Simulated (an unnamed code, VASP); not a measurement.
**Lu3Si in VASP and in the unnamed code**

```xyz
4
Lattice="4.4940 -0.0303 0.0560 -0.0303 4.5834 -0.0851 0.0560 -0.0851 4.5013" Properties=species:S:1:pos:R:3 pbc="T T T"
Lu    4.5015    2.2012    2.2983
Lu    2.2654   -0.0125    2.1764
Lu    2.2809    2.2211    4.4167
Si    0.0343    4.5724   -0.0478
```

Alike in both runs: task single point; functional r2SCAN; k mesh 4 × 4 × 4; no spin polarisation.

```csv
,VASP,unnamed code
version,VASP 6.6.1,unnamed code
potentials or method,"VASP PAW PBE potentials, release 64 (Lu, Si), cutoff 520 eV","plane waves, PAW"
occupations,"methfessel-paxton of order 1, width 0.1 eV","cold, width 0.1 eV"
valence electrons in the cell,79,79
```

The unnamed code gave:

* pressure (GPa): -0.9
* traceless stress, the component that is largest in VASP (GPa): 1.55
* rms of the force components (eV/Å): 0.257

Problem. What did VASP give for the same quantities?

Solution. Pressure (GPa): -0.5; traceless stress, the component that is largest in VASP (GPa): 1.60; rms of the force components (eV/Å): 0.257.

VASP's potentials were made for PBE, not for r2SCAN. Atom by atom the forces differ by 0.010 eV/Å (rms over components). The unnamed code's warnings: stress scf threshold loose.

Neither program's run includes spin-orbit coupling.
